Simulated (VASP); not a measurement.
A run of VASP 6.6.1 is set up as follows.

The input POSCAR:

```
YN
1.0
    0.0000000000      2.6337218772      2.6337218772
    2.6337218772      0.0000000000      2.6337218772
    2.6337218772      2.6337218772      0.0000000000
Y N
1 1
Direct
    0.0000000000      0.0000000000      0.0000000000
    0.2500000000      0.2500000000      0.2500000000
```

Contents of INCAR.step1:

```
PREC = Accurate ; ENCUT = 660
ISMEAR = 0 ; SIGMA = 0.01
LREAL = F ; LASPH = T
NELM = 120 ; NBANDS = 15
GGA = PE ; ALGO = Normal
EDIFF = 1E-5 ; LWAVE = T
LCHARG = F ; GGA_COMPAT = F
```

INCAR.step2

```
PREC = Accurate ; ENCUT = 660
EDIFF = 1E-6 ; ISMEAR = 0
SIGMA = 0.01 ; LREAL = F
LASPH = T ; NELM = 120
ALGO = Normal ; ISIF = 2
LWAVE = F ; LCHARG = F
METAGGA = R2SCAN ; LMIXTAU = T
NBANDS = 15 ; ISTART = 1
GGA_COMPAT = F
```

KPOINTS

```
Automatic mesh
0
Gamma
  4 4 4
```

Potentials or basis: VASP PAW PBE potentials, release 64 (Y_sv, N).

Command:

```console
$ cat potpaw_PBE.64/Y_sv/POTCAR potpaw_PBE.64/N/POTCAR > POTCAR
$ cp INCAR.step1 INCAR
$ mpirun -np 1 vasp_std > vasp.out
$ cp INCAR.step2 INCAR
$ mpirun -np 1 vasp_std > vasp.out
```

What does it give for the band gap on the k mesh?

2.52 eV, indirect (least direct gap 2.58 eV).

Predict the pressure.

-0.2 GPa.

Caveat: the k points lie up to 0.52 Å⁻¹ apart; the PAW data sets were made with another functional, which shifts forces and pressure a little. r2SCAN opens gaps a little over a GGA but as a rule still falls short of measured ones.

Time and hardware: the r2SCAN single point behind this (2 atoms in its input) took 28 s (wall time) on one MPI rank of AMD EPYC 9R45 (Zen 5). The host was shared, so the time is rough.
